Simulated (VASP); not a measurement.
# CaInSb (P2_1/c) in VASP: single point with PBE

Aim: the single point of CaInSb with PBE.

Everything below comes from runs of VASP 6.6.1. Logs are shortened: lines on timing, memory, paths and dates and some standing lists are left out, and cuts for length are marked.

## Step 1: The cell of the first run

Symmetry: P2_1/c, No. 14, monoclinic system. Conventional cell: a = 7.360 Å, b = 7.045 Å, c = 7.661 Å, α = 90.00°, β = 117.03°, γ = 90.00°. Within 3.3 Å of Sb (site symmetry 1) lie 1 In at 2.48 Å. Ca (site symmetry 1) has 3 In at 2.54 to 2.60 Å within 3.4 Å. In (site symmetry 1) has 1 Sb at 2.48 Å and 3 Ca at 2.54 to 2.60 Å and 1 In at 3.41 Å within 3.5 Å.

## Step 2: Single point, PBE

POSCAR

```
CaInSb
1.0
    7.3598150000      0.0000000000      0.0000000000
    0.0000000000      7.0454100000      0.0000000000
   -3.4818050000      0.0000000000      6.8245880000
Sb Ca In
4 4 4
Direct
    0.3400000000      0.3867000000      0.6053000000
    0.6600000000      0.8867000000      0.8947000000
    0.6600000000      0.6133000000      0.3947000000
    0.3400000000      0.1133000000      0.1053000000
    0.8127000000      0.3585000000      0.0662000000
    0.1873000000      0.8585000000      0.4338000000
    0.1873000000      0.6415000000      0.9338000000
    0.8127000000      0.1415000000      0.5662000000
    0.0378000000      0.1956000000      0.3896000000
    0.9622000000      0.6956000000      0.1104000000
    0.9622000000      0.8044000000      0.6104000000
    0.0378000000      0.3044000000      0.8896000000
```

INCAR.step1

```
PREC = Accurate
ENCUT = 400
EDIFF = 1E-6
ISMEAR = 1
SIGMA = 0.021
LREAL = F
LASPH = T
NELM = 120
ALGO = Normal
ISIF = 2
LWAVE = F
LCHARG = T
GGA = PE
NBANDS = 68
GGA_COMPAT = F
NEDOS = 2001
LORBIT = 11
```

KPOINTS.step1

```
Automatic mesh
0
Gamma
  4 4 4
```

INCAR.step2

```
PREC = Accurate
ENCUT = 400
EDIFF = 1E-6
ISMEAR = -5
SIGMA = 0.021
LREAL = F
LASPH = T
NELM = 120
ALGO = Normal
ISIF = 2
LWAVE = F
LCHARG = F
GGA = PE
LORBIT = 11
NEDOS = 2001
ICHARG = 11
GGA_COMPAT = F
```

KPOINTS.step2

```
Automatic mesh
0
Gamma
  6 6 6
```

Potentials or basis: VASP PAW PBE potentials, release 64 (Sb, Ca_sv, In_d).

Launch:

```bash
cat potpaw_PBE.64/Sb/POTCAR potpaw_PBE.64/Ca_sv/POTCAR potpaw_PBE.64/In_d/POTCAR > POTCAR
cp INCAR.step1 INCAR
cp KPOINTS.step1 KPOINTS
mpirun -np 1 vasp_std > vasp.out
cp INCAR.step2 INCAR
cp KPOINTS.step2 KPOINTS
mpirun -np 1 vasp_std > vasp.out
```

OUTCAR:

```text
PREC = Accurate
   ENCUT = 400
   EDIFF = 1E-6
   ISMEAR = -5
   LREAL = F
   LASPH = T
   NELM = 120
   ISIF = 2
   GGA = PE
   LORBIT = 11
   ICHARG = 11

 ion  position               nearest neighbor table
   1  0.340  0.387  0.605-   9 2.48   3 3.76  12 3.80
   2  0.660  0.887  0.895-  10 2.48   4 3.76  11 3.80
   3  0.660  0.613  0.395-  11 2.48   1 3.76  10 3.80
   4  0.340  0.113  0.105-  12 2.48   2 3.76   9 3.80
   5  0.813  0.358  0.066-   9 2.54  10 2.57  12 2.60
   6  0.187  0.858  0.434-  10 2.54   9 2.57  11 2.60
   7  0.187  0.642  0.934-  11 2.54  12 2.57  10 2.60
   8  0.813  0.142  0.566-  12 2.54  11 2.57   9 2.60
   9  0.038  0.196  0.390-   1 2.48   5 2.54   6 2.57   8 2.60  11 3.41   4 3.80  12 3.91  12 3.91

  10  0.962  0.696  0.110-   2 2.48   6 2.54   5 2.57   7 2.60  12 3.41   3 3.80  11 3.91  11 3.91

  11  0.962  0.804  0.610-   3 2.48   7 2.54   8 2.57   6 2.60   9 3.41   2 3.80  10 3.91  10 3.91

  12  0.038  0.304  0.890-   4 2.48   8 2.54   7 2.57   5 2.60  10 3.41   1 3.80   9 3.91   9 3.91

  LATTYP: Found a simple monoclinic cell.
 ALAT       =     7.3598150000
 B/A-ratio  =     0.9572808556
 C/A-ratio  =     1.0409853883
 COS(beta)  =    -0.4544571213

  Lattice vectors:

 A1 = (   7.3598150000,   0.0000000000,   0.0000000000)
 A2 = (   0.0000000000,   7.0454100000,   0.0000000000)
 A3 = (  -3.4818050000,   0.0000000000,   6.8245880000)

Analysis of symmetry for initial positions (statically):
=====================================================================
 Subroutine PRICEL returns:
 Original cell was already a primitive cell.

 Routine SETGRP: Setting up the symmetry group for a
 simple monoclinic supercell.

 Subroutine GETGRP returns: Found  4 space group operations
 (whereof  2 operations were pure point group operations)
 out of a pool of  4 trial point group operations.

The static configuration has the point symmetry S_2 .
 The point group associated with its full space group is C_2h.

Analysis of symmetry for dynamics (positions and initial velocities):
=====================================================================
 Subroutine PRICEL returns:
 Original cell was already a primitive cell.

 Routine SETGRP: Setting up the symmetry group for a
 simple monoclinic supercell.

 Subroutine GETGRP returns: Found  4 space group operations
 (whereof  2 operations were pure point group operations)
 out of a pool of  4 trial point group operations.

The dynamic configuration has the point symmetry S_2 .
 The point group associated with its full space group is C_2h.

 Subroutine INISYM returns: Found  4 space group operations
 (whereof  2 operations are pure point group operations),
 and found     1 'primitive' translations

----------------------------------------------------------------------------------------

                                     Primitive cell

  volume of cell :     353.8748

  direct lattice vectors                    reciprocal lattice vectors
     7.359815000  0.000000000  0.000000000     0.135872981  0.000000000  0.069320408
     0.000000000  7.045410000  0.000000000     0.000000000  0.141936381  0.000000000
    -3.481805000  0.000000000  6.824588000     0.000000000  0.000000000  0.146528992

  length of vectors
     7.359815000  7.045410000  7.661459876     0.152534540  0.141936381  0.146528992

  position of ions in fractional coordinates (direct lattice)
     0.340000000  0.386700000  0.605300000
     0.660000000  0.886700000  0.894700000
     0.660000000  0.613300000  0.394700000
     0.340000000  0.113300000  0.105300000
     0.812700000  0.358500000  0.066200000
     0.187300000  0.858500000  0.433800000
     0.187300000  0.641500000  0.933800000
     0.812700000  0.141500000  0.566200000
     0.037800000  0.195600000  0.389600000
     0.962200000  0.695600000  0.110400000
     0.962200000  0.804400000  0.610400000
     0.037800000  0.304400000  0.889600000

  ion indices of the primitive-cell ions
   primitive index   ion index
                 1           1
                 2           2
                 3           3
[... 34 lines left out ...]
 ===========================================

 Found     80 irreducible k-points:

 Following reciprocal coordinates:
            Coordinates               Weight
  0.000000  0.000000  0.000000      1.000000
  0.166667  0.000000 -0.000000      2.000000
  0.333333  0.000000  0.000000      2.000000
  0.500000  0.000000  0.000000      1.000000
  0.000000  0.166667  0.000000      2.000000
  0.166667  0.166667 -0.000000      4.000000
[... 16 lines left out ...]
  0.000000  0.166667  0.166667      4.000000
  0.166667  0.166667  0.166667      4.000000
 [... further k-points ...]
   k-points           NKPTS =     80   k-points in BZ     NKDIM =     80   number of bands    NBANDS=     67
   number of dos      NEDOS =   2001   number of ions     NIONS =     12
   total plane-waves  NPLWV = 115200
   dimension x,y,z NGX =    48 NGY =   48 NGZ =   50
   dimension x,y,z NGXF=    96 NGYF=   96 NGZF=  100
   ions per type =               4   4   4
   NGX,Y,Z   is equivalent  to a cutoff of  10.84, 11.33, 10.85 a.u.
   NGXF,Y,Z  is equivalent  to a cutoff of  21.68, 22.65, 21.70 a.u.
 SYSTEM =  unknown system
   PREC   = accura    normal or accurate (medium, high low for compatibility)
   ISTART =      0    job   : 0-new  1-cont  2-samecut
   ICHARG =     11    charge: 1-file 2-atom 10-const
   ISPIN  =      1    spin polarized calculation?
   LNONCOLLINEAR =      F non collinear calculations
   LSORBIT =      F    spin-orbit coupling
   LASPH  =      T    aspherical Exc in radial PAW
   ENCUT  =  400.0 eV  29.40 Ry    5.42 a.u.  12.00 11.49 12.49*2*pi/ulx,y,z
   NELM   =    120;   NELMIN=  2; NELMDL=  0     # of ELM steps
   EDIFF  = 0.1E-05   stopping-criterion for ELM
   LREAL  =      F    real-space projection
   EDIFFG = 0.1E-04   stopping-criterion for IOM
   NSW    =      0    number of steps for IOM
   IBRION =     -1    ionic relax: 0-MD 1-quasi-New 2-CG
   NFREE  =      0    steps in history (QN), initial steepest desc. (CG)
   ISIF   =      2    stress and relaxation
   ISYM   =      2    0-nonsym 1-usesym 2-fastsym
   POTIM  = 0.5000    time-step for ionic-motion
   TEBEG  =    0.0;   TEEND  =   0.0 temperature during run
   PSTRESS=    0.0 pullay stress
   NELECT =     112.0000    total number of electrons
   NUPDOWN=      -1.0000    fix difference up-down
   EMIN   =  10.00;   EMAX   =-10.00  energy-range for DOS
   EFERMI =   0.00;   METHOD = LEGACY
   ISMEAR =    -5;   SIGMA  =   0.02  broadening in eV -4-tet -1-fermi 0-gaus
   EFERMI_NEDOS =   21; number of points for ismear=-14 and -15
   IALGO  =     38    algorithm
   IMIX   =      4    mixing-type and parameters
     AMIX     =   0.40;   BMIX     =  1.00
     AMIX_MAG =   1.60;   BMIX_MAG =  1.00
  volume/ion in A,a.u.               =      29.49       199.01
  Fermi-wavevector in a.u.,A,eV,Ry     =   1.115658  2.108287 16.935064  1.244692
  Thomas-Fermi vector in A             =   2.252264
   LORBIT       =     11    0 simple, 1 ext, 2 COOP (PROOUT), +10 PAW based schemes
   GGA     = PE    functional components
   LHFCALC =     F    Hartree Fock is set to
   AEXX    =    0.0000 exact exchange contribution
   IVDW    =     0    specifies the selected vdW correction
   LEPSILON=     F    determine dielectric tensor
   LRPA    =     F    only Hartree local field effects (RPA)
 non-spin polarized calculation
 Fermi weights with tetrahedron method with Bloechl corrections
  energy-cutoff  :      400.00
  volume of cell :      353.87
 maximum number of plane-waves:      6462

 number of electron     111.9999981 magnetization

 Free energy of the ion-electron system (eV)
  ---------------------------------------------------
  ext. energy  EPLUGINS =         0.00000000
  ---------------------------------------------------
  free energy    TOTEN  =       -24.38856044 eV

  energy without entropy =      -24.38856044  energy(sigma->0) =      -24.38856044

 E-fermi :   5.2888     XC(G=0):  -9.2356

 val. band max:        5.3443679316   @ k =   0.5000   0.3333   0.1667
 cond. band min:       5.2101834074   @ k =   0.5000   0.1667   0.3333
 fundamental gap:     -0.1341845242
 Fermi energy:         5.2887637148

 k-point     1 :       0.0000    0.0000    0.0000
  band No.  band energies     occupation
      1     -35.9207      2.00000
      2     -35.9156      2.00000
      3     -35.9150      2.00000
      4     -35.9141      2.00000
      5     -17.1767      2.00000
      6     -17.1542      2.00000
[... 1669 lines left out ...]
     66       7.8089      0.00000
     67       8.1378      0.00000

 [... further k-points ...]

------------------------ aborting loop because EDIFF is reached ----------------------------------------

  FORCE on cell =-STRESS in cart. coord.  units (eV):
  Direction    XX          YY          ZZ          XY          YZ          ZX
  --------------------------------------------------------------------------------------
  -------------------------------------------------------------------------------------
  Total       28.6060237     34.3731099     40.1838803      0.0000000      0.0000000      9.3411232
  in kB      129.5145224    155.6251567    181.9335720      0.0000000      0.0000000     42.2921801
  external PRESSURE =     155.6910837 kB  Pullay stress =       0.0000000 kB

 VOLUME and BASIS-vectors are now :
 -----------------------------------------------------------------------------
  energy-cutoff  :      400.00
  volume of cell :      353.87
      direct lattice vectors                 reciprocal lattice vectors
     7.359815000  0.000000000  0.000000000     0.135872981  0.000000000  0.069320408
     0.000000000  7.045410000  0.000000000     0.000000000  0.141936381  0.000000000
    -3.481805000  0.000000000  6.824588000     0.000000000  0.000000000  0.146528992

 POSITION                                       TOTAL-FORCE (eV/Angst)
 -----------------------------------------------------------------------------------
      0.39480      2.72446      4.13092         1.733225      1.844771      2.258432
      1.74231      6.24717      6.10596        -1.733225      1.844771     -2.258432
      3.48321      4.32095      2.69366        -1.733225     -1.844771     -2.258432
      2.13570      0.79824      0.71863         1.733225     -1.844771      2.258432
      5.75083      2.52578      0.45179        -4.791559     -0.986972     -2.174083
     -0.13191      6.04848      2.96051         4.791559     -0.986972      2.174083
     -1.87282      4.51963      6.37280         4.791559      0.986972      2.174083
      4.00992      0.99693      3.86408        -4.791559      0.986972     -2.174083
     -1.07831      1.37808      2.65886         0.381532      0.030504     -0.384175
      6.69722      4.90079      0.75343        -0.381532      0.030504      0.384175
      4.95632      5.66733      4.16573        -0.381532     -0.030504      0.384175
     -2.81921      2.14462      6.07115         0.381532     -0.030504     -0.384175
 -----------------------------------------------------------------------------------
    total drift:                               -0.000000      0.000000      0.000000

  FREE ENERGIE OF THE ION-ELECTRON SYSTEM (eV)
  ---------------------------------------------------
  free  energy   TOTEN  =       -24.3885604378 eV

  energy  without entropy=      -24.3885604378  energy(sigma->0) =      -24.38856044

 total charge

# of ion       s       p       d       tot
------------------------------------------
    1        1.190   1.230   0.020   2.440
    2        1.190   1.230   0.020   2.440
    3        1.190   1.230   0.020   2.440
    4        1.190   1.230   0.020   2.440
    5        2.075   5.855   0.403   8.334
    6        2.075   5.855   0.403   8.334
    7        2.075   5.855   0.403   8.334
    8        2.075   5.855   0.403   8.334
    9        1.098   0.859   9.844  11.802
   10        1.098   0.859   9.844  11.802
   11        1.098   0.859   9.844  11.802
   12        1.098   0.859   9.844  11.802
--------------------------------------------------
tot         17.452  31.779  41.071  90.301
```

Run time: 26 min. Hardware: 1 thread of Intel Xeon 8259CL, shared host; peak memory 1 GiB.

Results:

```
Valence electrons inside the program's atomic spheres : Sb 2.44; Ca 8.33; In 11.80
```

Caveat: spin-orbit coupling is left out, which moves the levels of the heavy elements.
